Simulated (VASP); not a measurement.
Input of a VASP 6.6.1 run:

Contents of POSCAR:

```
Zn16S15
1.0
   -5.4436607500      5.4436607500     -5.4436607500
    5.4436607500      5.4436607500      5.4436607500
    5.4436607500     -5.4436607500     -5.4436607500
Zn S
16 15
Direct
   -0.0141707000      0.0025125800      0.0393991300
   -0.0475331800      0.2266698200      0.7283711000
   -0.0010189300      0.4809046100      0.4951860600
    0.0071074400      0.7463578200      0.2393821600
    0.3006561500     -0.0076352700      0.7385219700
    0.2485715000      0.2436275700      0.5005574500
    0.1931994900      0.4385918700      0.1847480000
    0.2452730800      0.7419713000     -0.0010336800
    0.5414515100      0.0213182400      0.5229273700
    0.4948601800      0.2288260900      0.2431237600
    0.4867834400      0.4861875400     -0.0207727000
    0.5078991700      0.7635501100      0.8007523900
    0.7469713500     -0.0071123700      0.2612821500
    0.7469423200      0.2697633000      0.0088795700
    0.7469615000      0.5239954400      0.7421367200
    0.7470996600      0.7181808500      0.4562362100
   -0.2526359700     -0.0673610600      0.6473882400
   -0.0002824300      0.2367690800      0.5040431100
    0.0079383900      0.5036310200      0.2562289000
    0.0014338100      0.7588262300     -0.0077934700
    0.2634838200     -0.0068387000      0.4898989600
    0.2508819900      0.2455798300      0.2494083800
    0.2304175500      0.4766145400     -0.0266590800
    0.2429039000      0.7416561400      0.7454900700
    0.4941934600     -0.0160238800      0.2513104500
    0.4859658900      0.2426480400     -0.0047466000
    0.4924451900      0.5043179500      0.7376936300
    0.7468951800      0.0200678200      0.0220492500
    0.7469922700      0.2917882400      0.7705130500
    0.7469222400      0.4866311700      0.4833000300
    0.7469504300      0.7322203000      0.2209310600
```

INCAR.step1

```
SYSTEM = Zn16S15
PREC = Accurate
ENCUT = 440
EDIFF = 1E-5
ISMEAR = -1
SIGMA = 0.01
LREAL = Auto
LASPH = .True.
NELM = 120
ALGO = Normal
ISIF = 2
LWAVE = .True.
LCHARG = .False.
GGA = PE
NELECT = 280.0
NBANDS = 162
GGA_COMPAT = .False.
```

File INCAR.step2:

```
SYSTEM = Zn16S15
PREC = Accurate
ENCUT = 440
EDIFF = 1E-6
ISMEAR = -1
SIGMA = 0.01
LREAL = Auto
LASPH = .True.
NELM = 120
ALGO = Normal
ISIF = 2
LWAVE = .False.
LCHARG = .False.
METAGGA = R2SCAN
LHFCALC = .True.
AEXX = 0.1
LMIXTAU = .True.
PRECFOCK = Fast
ISTART = 1
NELECT = 280.0
NBANDS = 162
GGA_COMPAT = .False.
```

KPOINTS

```
Automatic mesh
0
Gamma
  1 1 1
  0 0 0
```

Potentials or basis: VASP PAW PBE potentials, release 64 (Zn, S).

Launch:

```sh
$ cat potpaw_PBE.64/Zn/POTCAR potpaw_PBE.64/S/POTCAR > POTCAR
$ cp INCAR.step1 INCAR
$ mpirun -np 1 vasp_gam > vasp.out
$ cp INCAR.step2 INCAR
$ mpirun -np 1 vasp_gam > vasp.out
```

Q: Predict the largest force.

A: 0.143 eV/Å.

Forces in eV/Å, atoms in the order of the input:
```
Zn   0.005 -0.052 -0.025
Zn   0.047 -0.018  0.065
Zn  -0.001 -0.002  0.020
Zn  -0.009 -0.020  0.008
Zn  -0.033  0.042 -0.032
Zn  -0.011  0.019 -0.024
Zn  -0.029 -0.033  0.031
Zn   0.008 -0.016  0.010
Zn   0.028  0.076 -0.015
Zn   0.012  0.013  0.011
Zn  -0.010  0.002 -0.009
Zn   0.015 -0.015 -0.029
Zn  -0.002  0.013  0.005
Zn  -0.014  0.001 -0.002
Zn   0.008 -0.016 -0.025
Zn  -0.007  0.003  0.007
S   -0.123  0.049  0.054
S   -0.012 -0.029  0.021
S   -0.029  0.012 -0.003
S    0.021 -0.010  0.012
S    0.056 -0.044 -0.035
S    0.020 -0.005  0.061
S    0.055 -0.036 -0.044
S    0.020  0.063 -0.003
S   -0.012  0.023 -0.031
S   -0.028 -0.004  0.010
S    0.020  0.011 -0.011
S    0.008 -0.037 -0.039
S   -0.036  0.001  0.001
S    0.004  0.017  0.018
S    0.029 -0.008 -0.006
```

Caveat: the k points lie up to 0.82 Å⁻¹ apart, too coarse for converged energies, forces and pressures; the cell carries a net charge on a neutralising background, which shifts energy and pressure; the PAW data sets were made with another functional, which shifts forces and pressure a little.

Timing: the r2SCANh single point behind this (31 atoms in its input) took 53 min (wall time) on one MPI rank of Intel Xeon 8259CL. The host was shared, so the time is rough.
